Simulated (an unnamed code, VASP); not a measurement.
One calculation of Te2Mo, two programs

```xyz
6
Lattice="3.5013 0.0000 0.0000 -1.7506 3.0322 0.0000 0.0000 0.0000 13.7347" Properties=species:S:1:pos:R:3 pbc="T T T"
Te    0.0000    2.0215    8.4855
Te    1.7506    1.0107    1.6181
Te    0.0000    2.0215   12.1166
Te    1.7506    1.0107    5.2492
Mo    0.0000    2.0215    3.4337
Mo    1.7506    1.0107   10.3010
```

Alike in both runs: functional PBE; dispersion D4; k mesh 9 × 9 × 2; occupations gaussian, width 0.02 eV; no spin polarisation.

The unnamed code relaxed the structure, and its values are those at the end. VASP's run is a single point on that final structure, the one shown.

```csv
,VASP,unnamed code
version,VASP 6.6.1,unnamed code
potentials or method,"VASP PAW PBE potentials, release 64 (Te, Mo_sv)","scalar-relativistic, plane waves, PAW"
plane-wave cutoff (eV),520,420
valence electrons in the cell,52,92
```

```csv
,VASP,unnamed code,unnamed code less VASP
gap on the k mesh at the Fermi level (eV),0.68,0.69,+0.006
least direct gap on the mesh (eV),1.07,1.06,-0.005
pressure (GPa),0.0,0.0,0.00
rms of the force components (eV/Å),0.004,0.000,-0.0035
```

VASP's potentials hold 52 valence electrons a cell and the unnamed code's 92, so a difference there can come from the potentials and not from the codes.

Spin-orbit coupling is off throughout.

How long it took:

- unnamed code: 50 s of wall time on 2 threads of an Arm Neoverse V1, started by `dft run input.yaml --threads 2 --pin off --max-ram 5120MiB --backend cpu --events-out ev --progress --plain --runs-dir out`.

Each run was timed once on a host shared with other jobs, which can slow it. The unnamed code's time covers its whole relaxation, of 7 steps. The unnamed code was a development build.
